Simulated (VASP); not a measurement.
Runs of VASP 6.6.1 on BN. The structure is that of space group P6_3/mmc (No. 194), or close to it. The cells are those of the table. 

```csv
task,cell,gap on the mesh (eV),pressure (GPa)
single point,"a = 2.494, b = 2.494, c = 5.919 Å, angles 90.0, 90.0, 120.0°, 4 atoms",4.10,5.9
relaxation of cell and atoms,"relaxed to 1 GPa from a = 2.507, b = 2.507, c = 6.618 Å, angles 90.0, 90.0, 120.0°, 4 atoms",(a),1.0
relaxation of cell and atoms,"relaxed to 9.5 GPa from a = 2.494, b = 2.494, c = 5.919 Å, angles 90.0, 90.0, 120.0°, 4 atoms",4.10,9.5
single point,"a = 2.488, b = 2.488, c = 5.709 Å, angles 90.0, 90.0, 120.0°, 4 atoms",4.10,9.4
single point,"a = 2.502, b = 2.502, c = 6.287 Å, angles 90.0, 90.0, 120.0°, 4 atoms",4.16,(b)
```

Alike in all rows: level PBE+D3(BJ); potentials or basis VASP PAW PBE potentials, release 64 (B, N); no spin polarisation; k mesh 12 × 12 × 4; cutoff (eV) 600; smearing gaussian 0.01 eV.

Problem. Estimate the missing entries.

Solution. (a) 4.18; (b) 1.9.

Caveats: the cell stands under pressure (at least some runs); the cell is relaxed towards a set pressure, so the run minimises the enthalpy, not the energy (at least some runs).

A k mesh can miss the band edges.

Wall-clock times with 4 atoms in the input: PBE+D3(BJ) single point (3 runs), 24 to 29 s each; PBE+D3(BJ) cell relaxation (2 runs), 3 min each. They ran on one MPI rank of Intel Xeon (Emerald Rapids) or Intel Xeon 8481C. Launch command: `mpirun -np 1 vasp_std > vasp.out`. Each time covers all that its run computed. The hosts were shared with other jobs, which can slow a run.
